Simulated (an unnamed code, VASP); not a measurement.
## One calculation of Ir, two programs

```
Ir
1.0
     0.00000    1.90545    1.90545
     1.90545    0.00000    1.90545
     1.90545    1.90545    0.00000
Ir
1
Direct
  0.00000 0.00000 0.00000
```

Alike in both runs: functional LDA; k mesh 18 × 18 × 18; occupations gaussian, width 0.1 eV; no spin polarisation.

The unnamed code relaxed the structure, and its values are those at the end. VASP's run is a single point on that final structure, the one shown.

```csv
,VASP,unnamed code
version,VASP 6.6.1,unnamed code
potentials or method,"VASP PAW LDA potentials, release 64 (Ir_sv_GW)","scalar-relativistic, plane waves, PAW"
plane-wave cutoff (eV),560,420
valence electrons in the cell,17,17
```

The unnamed code gave:

```
gap on the k mesh at the Fermi level (eV) : none
pressure (GPa)                            : 0.0
```

Question: What did VASP give for the same quantities?

Answer: gap on the k mesh at the Fermi level (eV): none; pressure (GPa): -0.3.

The unnamed code warns that its potentials were made for another functional, while VASP's fit it. LDA's correlation is that of Perdew and Zunger in VASP and of Perdew and Wang (1992) in the unnamed code. A gap of «none» marks a metal or a gap that the smearing closes.

Spin-orbit coupling is off throughout.

Run times:

|  | unnamed code | VASP |
| --- | --- | --- |
| wall time | 1.4 s | not given |
| run on | 8 threads | 1 core |
| processor | AMD EPYC 9R14 (Zen 4) | AMD EPYC 7R13 (Zen 3) |
| launch command | `dft run input.yaml --threads 8 --pin off --max-ram 24576MiB --backend cpu --events-out ev --progress --plain --runs-dir out` | `mpirun -np 1 vasp_std > vasp.out` |

Each run was timed once on a shared host, so it is rough. The unnamed code's time covers its whole relaxation, of 5 steps. The unnamed code was a development build. These times show the scale of the cost.
